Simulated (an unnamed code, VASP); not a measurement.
**One calculation of Cu, two programs**

```
Cu
1.0
    -1.44244    1.44244    1.44244
     1.44244   -1.44244    1.44244
     1.44244    1.44244   -1.44244
Cu
1
Direct
  0.00000 0.00000 0.00000
```

Alike in both runs: functional PBE; k mesh 20 × 20 × 20; occupations gaussian, width 0.1 eV; no spin polarisation.

The unnamed code relaxed the structure, and its values are those at the end. VASP's run is a single point on that final structure, the one shown.

```csv
,VASP,unnamed code
version,VASP 6.6.1,unnamed code
potentials or method,"VASP PAW PBE potentials, release 64 (Cu)","scalar-relativistic, plane waves, PAW"
plane-wave cutoff (eV),600,420
valence electrons in the cell,11,19
```

```csv
,VASP,unnamed code,unnamed code less VASP
gap on the k mesh at the Fermi level (eV),none,none,-
pressure (GPa),0.6,0.0,-0.63
```

A gap of «none» marks a metal or a gap that the smearing closes. The functional is the same, so the differences come from potentials, cutoffs and numerics. VASP's potentials hold 11 valence electrons a cell and the unnamed code's 19, so a difference there can come from the potentials and not from the codes.

Cost of the runs:

|  | unnamed code | VASP |
| --- | --- | --- |
| wall time | 24 s | not given |
| run on | 2 threads | 1 core |
| processor | Intel Xeon at 2.5 GHz (Skylake/Cascade Lake) | Intel Xeon Platinum 8375C (Ice Lake) |
| launch command | `dft run input.yaml --threads 2 --pin off --max-ram 5120MiB --backend cpu --events-out ev --progress --plain --runs-dir out` | `mpirun -np 1 vasp_std > vasp.out` |

Each run was timed once on a host shared with other jobs, which can slow it. The unnamed code's time covers its whole relaxation, of 5 steps. The unnamed code was a development build. These times show the scale of the cost.
